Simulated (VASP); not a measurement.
# Ho2Sb2N (R-3m) in VASP: single point with PBE

Aim: the single point of Ho2Sb2N with PBE.

Everything below comes from runs of VASP 6.6.1. Logs are shortened: lines on timing, memory, paths and dates and some standing lists are left out, and cuts for length are marked.

### 1 The cell of the first run

It takes space group R-3m (No. 166, trigonal). Conventional cell: a = 5.079 Å, b = 5.079 Å, c = 14.463 Å, α = 90.00°, β = 90.00°, γ = 120.00°. Within 4.0 Å of Ho (site symmetry 3m) lie 3 N at 3.05 Å and 4 Ho at 3.12 to 3.39 Å and 7 Sb at 3.20 to 3.35 Å. Within 3.4 Å of Sb (site symmetry 3m) lie 1 N at 2.47 Å and 3 Sb at 2.93 Å and 7 Ho at 3.20 to 3.35 Å. N (site symmetry -3m) has 2 Sb at 2.47 Å and 6 Ho at 3.05 Å within 3.3 Å.

The cell was generated, and may not be a known phase.

### 2 Single point, PBE

INCAR reads:

```
SYSTEM = Ho2Sb2N
PREC = Accurate ; ENCUT = 600
EDIFF = 1E-6 ; ISMEAR = 0
SIGMA = 0.2 ; LREAL = .False.
LASPH = .True. ; NELM = 200
ALGO = Normal ; ISIF = 2
LWAVE = .False. ; LCHARG = .False.
GGA = PE ; NBANDS = 24
GGA_COMPAT = .False. ; LMAXMIX = 6
```

KPOINTS reads:

```
Automatic mesh
0
Gamma
  4 4 4
  0 0 0
```

POSCAR reads:

```
Ho2Sb2N
1.0
    2.5393048981      1.4660683665      4.8210670329
   -2.5393048981      1.4660683665      4.8210670329
    0.0000000000     -2.9321367329      4.8210670329
Ho Sb N
2 2 1
Direct
    0.8921662823      0.8921662823      0.8921662823
    0.1078337177      0.1078337177      0.1078337177
    0.6707516822      0.6707516822      0.6707516822
    0.3292483178      0.3292483178      0.3292483178
    0.5000000000      0.5000000000      0.5000000000
```

Potentials or basis: VASP PAW PBE potentials, release 64 (Ho_3, Sb, N), 4f in core.

Command:

```sh
$ cat potpaw_PBE.64/Ho_3/POTCAR potpaw_PBE.64/Sb/POTCAR potpaw_PBE.64/N/POTCAR > POTCAR
$ mpirun -np 1 vasp_std > vasp.out
```

OUTCAR:

```text
SYSTEM = Ho2Sb2N
   PREC = Accurate
   ENCUT = 600
   EDIFF = 1E-6
   ISMEAR = 0
   LREAL = .False.
   LASPH = .True.
   NELM = 200
   ISIF = 2
   GGA = PE

 ion  position               nearest neighbor table
   1  0.892  0.892  0.892-   2 3.12   3 3.20   4 3.29   4 3.29   4 3.29   3 3.35   3 3.35   3 3.35
                             2 3.39   2 3.39   2 3.39
   2  0.108  0.108  0.108-   1 3.12   4 3.20   3 3.29   3 3.29   3 3.29   4 3.35   4 3.35   4 3.35
                             1 3.39   1 3.39   1 3.39
   3  0.671  0.671  0.671-   5 2.47   4 2.93   4 2.93   4 2.93   1 3.20   2 3.29   2 3.29   2 3.29
                             1 3.35   1 3.35   1 3.35
   4  0.329  0.329  0.329-   5 2.47   3 2.93   3 2.93   3 2.93   2 3.20   1 3.29   1 3.29   1 3.29
                             2 3.35   2 3.35   2 3.35
   5  0.500  0.500  0.500-   3 2.47   4 2.47

  LATTYP: Found a trigonal (rhomboedric) cell.
 ALAT       =     5.6427044187
 COS(alpha) =     0.5949719567

  Lattice vectors:

 A1 = (   2.5393048981,   1.4660683665,   4.8210670329)
 A2 = (  -2.5393048981,   1.4660683665,   4.8210670329)
 A3 = (   0.0000000000,  -2.9321367329,   4.8210670329)

Analysis of symmetry for initial positions (statically):
=====================================================================
 Subroutine PRICEL returns:
 Original cell was already a primitive cell.

 Routine SETGRP: Setting up the symmetry group for a
 trigonal (rhombohedral) supercell.

 Subroutine GETGRP returns: Found 12 space group operations
 (whereof 12 operations were pure point group operations)
 out of a pool of 12 trial point group operations.

The static configuration has the point symmetry D_3d.

Analysis of symmetry for dynamics (positions and initial velocities):
=====================================================================
 Subroutine PRICEL returns:
 Original cell was already a primitive cell.

 Routine SETGRP: Setting up the symmetry group for a
 trigonal (rhombohedral) supercell.

 Subroutine GETGRP returns: Found 12 space group operations
 (whereof 12 operations were pure point group operations)
 out of a pool of 12 trial point group operations.

The dynamic configuration has the point symmetry D_3d.

 Subroutine INISYM returns: Found 12 space group operations
 (whereof 12 operations are pure point group operations),
 and found     1 'primitive' translations

----------------------------------------------------------------------------------------

                                     Primitive cell

  volume of cell :     107.6871

  direct lattice vectors                    reciprocal lattice vectors
     2.539304898  1.466068367  4.821067033     0.196904279  0.113682738  0.069140987
    -2.539304898  1.466068367  4.821067033    -0.196904279  0.113682738  0.069140987
     0.000000000 -2.932136733  4.821067033     0.000000000 -0.227365477  0.069140987

  length of vectors
     5.642704419  5.642704419  5.642704419     0.237645821  0.237645821  0.237645821

  position of ions in fractional coordinates (direct lattice)
     0.892166282  0.892166282  0.892166282
     0.107833718  0.107833718  0.107833718
     0.670751682  0.670751682  0.670751682
     0.329248318  0.329248318  0.329248318
     0.500000000  0.500000000  0.500000000

  ion indices of the primitive-cell ions
   primitive index   ion index
                 1           1
                 2           2
                 3           3
                 4           4
                 5           5

----------------------------------------------------------------------------------------

 KPOINTS: Automatic mesh

Automatic generation of k-mesh.
 Grid dimensions read from file:
 generate k-points for:    4    4    4

 Generating k-lattice:

  Cartesian coordinates                     Fractional coordinates (reciprocal lattice)
     0.049226070  0.028420685  0.017285247     0.250000000  0.000000000  0.000000000
    -0.049226070  0.028420685  0.017285247     0.000000000  0.250000000  0.000000000
     0.000000000 -0.056841369  0.017285247     0.000000000  0.000000000  0.250000000

  Length of vectors
     0.059411455  0.059411455  0.059411455

  Shift w.r.t. Gamma in fractional coordinates (k-lattice)
     0.000000000  0.000000000  0.000000000

 Subroutine IBZKPT returns following result:
 ===========================================

 Found     13 irreducible k-points:

 Following reciprocal coordinates:
            Coordinates               Weight
  0.000000  0.000000  0.000000      1.000000
  0.250000  0.000000  0.000000      6.000000
  0.500000  0.000000  0.000000      3.000000
  0.250000  0.250000  0.000000      6.000000
  0.500000  0.250000  0.000000     12.000000
 -0.250000  0.250000  0.000000      6.000000
  0.500000  0.500000  0.000000      3.000000
  0.250000  0.250000  0.250000      2.000000
  0.500000  0.250000  0.250000      6.000000
 -0.250000  0.250000  0.250000      6.000000
  0.500000  0.500000  0.250000      6.000000
 -0.250000  0.500000  0.250000      6.000000
  0.500000  0.500000  0.500000      1.000000
   k-points           NKPTS =     13   k-points in BZ     NKDIM =     13   number of bands    NBANDS=     24
   number of dos      NEDOS =    301   number of ions     NIONS =      5
   total plane-waves  NPLWV = 110592
   dimension x,y,z NGX =    48 NGY =   48 NGZ =   48
   dimension x,y,z NGXF=    96 NGYF=   96 NGZF=   96
   ions per type =               2   2   1
   NGX,Y,Z   is equivalent  to a cutoff of  14.14, 14.14, 14.14 a.u.
   NGXF,Y,Z  is equivalent  to a cutoff of  28.28, 28.28, 28.28 a.u.
 SYSTEM =  Ho2Sb2N
   PREC   = accura    normal or accurate (medium, high low for compatibility)
   ISTART =      0    job   : 0-new  1-cont  2-samecut
   ICHARG =      2    charge: 1-file 2-atom 10-const
   ISPIN  =      1    spin polarized calculation?
   LNONCOLLINEAR =      F non collinear calculations
   LSORBIT =      F    spin-orbit coupling
   LASPH  =      T    aspherical Exc in radial PAW
   ENCUT  =  600.0 eV  44.10 Ry    6.64 a.u.  11.27 11.27 11.27*2*pi/ulx,y,z
   NELM   =    200;   NELMIN=  2; NELMDL= -5     # of ELM steps
   EDIFF  = 0.1E-05   stopping-criterion for ELM
   LREAL  =      F    real-space projection
   EDIFFG = 0.1E-04   stopping-criterion for IOM
   NSW    =      0    number of steps for IOM
   IBRION =     -1    ionic relax: 0-MD 1-quasi-New 2-CG
   NFREE  =      0    steps in history (QN), initial steepest desc. (CG)
   ISIF   =      2    stress and relaxation
   ISYM   =      2    0-nonsym 1-usesym 2-fastsym
   POTIM  = 0.5000    time-step for ionic-motion
   TEBEG  =    0.0;   TEEND  =   0.0 temperature during run
   PSTRESS=    0.0 pullay stress
   NELECT =      33.0000    total number of electrons
   NUPDOWN=      -1.0000    fix difference up-down
   EMIN   =  10.00;   EMAX   =-10.00  energy-range for DOS
   EFERMI =   0.00;   METHOD = LEGACY
   ISMEAR =     0;   SIGMA  =   0.20  broadening in eV -4-tet -1-fermi 0-gaus
   EFERMI_NEDOS =   21; number of points for ismear=-14 and -15
   IALGO  =     38    algorithm
   IMIX   =      4    mixing-type and parameters
     AMIX     =   0.40;   BMIX     =  1.00
     AMIX_MAG =   1.60;   BMIX_MAG =  1.00
  volume/ion in A,a.u.               =      21.54       145.34
  Fermi-wavevector in a.u.,A,eV,Ry     =   1.103718  2.085725 16.574542  1.218194
  Thomas-Fermi vector in A             =   2.240181
   LORBIT       =      0    0 simple, 1 ext, 2 COOP (PROOUT), +10 PAW based schemes
   GGA     = PE    functional components
   LHFCALC =     F    Hartree Fock is set to
   AEXX    =    0.0000 exact exchange contribution
   IVDW    =     0    specifies the selected vdW correction
   LEPSILON=     F    determine dielectric tensor
   LRPA    =     F    only Hartree local field effects (RPA)
 non-spin polarized calculation
 Gauss-broadening in eV      SIGMA  =   0.20
  energy-cutoff  :      600.00
  volume of cell :      107.69
 maximum number of plane-waves:      3608
 NGX is ok and might be reduce to    48
   NGX = 23   NGY = 23   NGZ = 23

 number of electron      33.0000001 magnetization

 Free energy of the ion-electron system (eV)
  ---------------------------------------------------
  ext. energy  EPLUGINS =         0.00000000
  ---------------------------------------------------
  free energy    TOTEN  =       -25.69106866 eV

  energy without entropy =      -25.65299781  energy(sigma->0) =      -25.67203324

 E-fermi :   6.9935     XC(G=0): -10.7435

 val. band max:        6.8946071027   @ k =  -0.2500   0.2500   0.2500
 cond. band min:       7.0274183549   @ k =   0.2500   0.2500   0.2500
 fundamental gap:      0.1328112522
 Fermi energy:         6.9935322707

 k-point     1 :       0.0000    0.0000    0.0000
  band No.  band energies     occupation
      1     -17.9579      2.00000
      2     -17.6553      2.00000
      3     -17.6553      2.00000
      4     -17.5043      2.00000
      5     -17.5043      2.00000
      6     -17.3443      2.00000
[... 16 lines left out ...]
     23      10.2287      0.00000
     24      10.2287      0.00000

 k-point     2 :       0.2500    0.0000    0.0000
  band No.  band energies     occupation
      1     -17.9538      2.00000
      2     -17.6965      2.00000
      3     -17.6708      2.00000
      4     -17.4918      2.00000
      5     -17.4881      2.00000
      6     -17.3402      2.00000
[... 16 lines left out ...]
     23      10.4393      0.00000
     24      10.5618      0.00000

 k-point     3 :       0.5000    0.0000    0.0000
  band No.  band energies     occupation
      1     -17.9489      2.00000
      2     -17.7399      2.00000
      3     -17.6842      2.00000
      4     -17.4814      2.00000
      5     -17.4656      2.00000
      6     -17.3401      2.00000
[... 16 lines left out ...]
     23       9.7945      0.00000
     24      10.3567      0.00000
[... 217 lines left out ...]
 k-point    12 :      -0.2500    0.5000    0.2500
  band No.  band energies     occupation
      1     -17.9362      2.00000
      2     -17.7498      2.00000
      3     -17.6064      2.00000
      4     -17.6049      2.00000
      5     -17.4252      2.00000
      6     -17.3430      2.00000
[... 16 lines left out ...]
     23       9.9465      0.00000
     24      10.4469      0.00000

 k-point    13 :       0.5000    0.5000    0.5000
  band No.  band energies     occupation
      1     -17.8616      2.00000
      2     -17.7201      2.00000
      3     -17.7201      2.00000
      4     -17.4625      2.00000
      5     -17.4377      2.00000
      6     -17.4377      2.00000
[... 16 lines left out ...]
     23      10.8537      0.00000
     24      10.8684      0.00000

------------------------ aborting loop because EDIFF is reached ----------------------------------------

  FORCE on cell =-STRESS in cart. coord.  units (eV):
  Direction    XX          YY          ZZ          XY          YZ          ZX
  --------------------------------------------------------------------------------------
  -------------------------------------------------------------------------------------
  Total        0.2183328      0.2183328      0.3569447      0.0000000      0.0000000      0.0000000
  in kB        3.2483748      3.2483748      5.3106542      0.0000000      0.0000000      0.0000000
  external PRESSURE =       3.9358013 kB  Pullay stress =       0.0000000 kB

 VOLUME and BASIS-vectors are now :
 -----------------------------------------------------------------------------
  energy-cutoff  :      600.00
  volume of cell :      107.69
      direct lattice vectors                 reciprocal lattice vectors
     2.539304898  1.466068367  4.821067033     0.196904279  0.113682738  0.069140987
    -2.539304898  1.466068367  4.821067033    -0.196904279  0.113682738  0.069140987
     0.000000000 -2.932136733  4.821067033     0.000000000 -0.227365477  0.069140987

 POSITION                                       TOTAL-FORCE (eV/Angst)
 -----------------------------------------------------------------------------------
      0.00000      0.00000     12.90358         0.000000      0.000000      0.016970
      0.00000      0.00000      1.55962         0.000000     -0.000000     -0.016970
      0.00000      0.00000      9.70122         0.000000     -0.000000     -0.040554
      0.00000      0.00000      4.76198         0.000000      0.000000      0.040554
      0.00000      0.00000      7.23160         0.000000     -0.000000      0.000000
 -----------------------------------------------------------------------------------
    total drift:                               -0.000000      0.000000     -0.000000

  FREE ENERGIE OF THE ION-ELECTRON SYSTEM (eV)
  ---------------------------------------------------
  free  energy   TOTEN  =       -25.6910686616 eV

  energy  without entropy=      -25.6529978091  energy(sigma->0) =      -25.67203324
```

Wall time 71 s (1 thread of Intel Xeon Platinum 8488C (Sapphire Rapids), shared host); peak memory 0.34 GiB.

What came out:

```
Free energy            : -25.6911 eV
Pressure               : 0.4 GPa
Largest force          : 0.041 eV/Å
Band gap on the k mesh : zero (an odd number of electrons rules out a gap without spin polarisation)
```

Forces in eV/Å, atoms in the order of the input:
```
Ho   0.000  0.000  0.017
Ho   0.000  0.000 -0.017
Sb   0.000  0.000 -0.041
Sb   0.000  0.000  0.041
N    0.000  0.000  0.000
```

Levels at points of the mesh, in eV from the Fermi level:
```
           k point  band 13  band 14  band 15  band 16  band 17  band 18  band 19  band 20  band 21  band 22
(0.00, 0.00, 0.00)    -3.01    -3.01    -1.91    -1.91    -1.08     1.34     1.61     1.61     1.67     2.90
(0.50, 0.00, 0.00)    -2.68    -1.78    -1.75    -0.20    -0.13     0.44     1.92     2.34     2.58     2.64
(0.50, 0.50, 0.00)    -2.53    -2.22    -1.46    -0.17     0.45     0.48     1.00     1.93     2.10     2.49
(0.50, 0.50, 0.50)    -2.85    -1.62    -1.62    -1.46    -1.33    -1.33     0.20     0.20     3.18     3.18
```

Caveat: the k points lie up to 0.37 Å⁻¹ apart, too coarse for converged energies and pressures of a metal; spin-orbit coupling is left out, which moves the levels of the heavy elements; the 4f electrons are frozen in the core, so they carry no moment and show no levels; the run has no spin polarisation. Spin polarisation is off, so any magnetic state and its effect on volume and gap are missing.

The gap in the log of VASP goes by the Fermi energy; the results here count the filled bands.